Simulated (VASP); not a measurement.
BeSiSb2:

```
CELL_PARAMETERS angstrom
4.12185 0.00000 0.00000
0.00000 4.12185 0.00000
0.00000 0.00000 5.77921
ATOMIC_POSITIONS crystal
Be 0.00000 0.00000 0.00000
Sb 0.00000 0.50000 0.22621
Sb 0.50000 0.00000 0.77379
Si 0.50000 0.50000 0.50000
```

Base run:

| Property | Result |
| --- | --- |
| Program | VASP 6.6.1 |
| Functional | r2SCAN |
| Potentials or basis | VASP PAW PBE potentials, release 64 (Be, Sb, Si) |
| Cutoff | 660 eV |
| k mesh | 4 × 4 × 4 |
| Occupations | fermi-dirac, width 0.02 eV |
| Spin | no spin polarisation |

Its results: band gap on the k mesh 0.07 eV (least direct gap 0.57 eV); pressure 0.4 GPa; largest force 0.029 eV/Å.

Question: The run is repeated on the same cell with these changes: functional from r2SCAN to PBE; cutoff from 660 eV to 600 eV. What comes out?

Answer: Band gap on the k mesh zero (bands 8 and 9 overlap by 0.08 eV); pressure 1.3 GPa; largest force 0.254 eV/Å.

Caveats: some runs use coarse meshes; semilocal functionals underestimate gaps, and a narrow one can read as zero; spin-orbit coupling is left out, which moves the levels of the heavy elements; the PAW data sets were made with another functional, which shifts forces and pressure a little (at least some runs).

A k mesh can miss the band edges.

Wall times with 4 atoms in the input: PBE single point, 17 s on one MPI rank of Intel Xeon (Emerald Rapids); r2SCAN single point, 2.1 min on one MPI rank of Intel Xeon 8481C. Launch command: `mpirun -np 1 vasp_std > vasp.out`. The times give a sense of scale, and aren't a controlled comparison. The hosts were shared, so the times are rough.
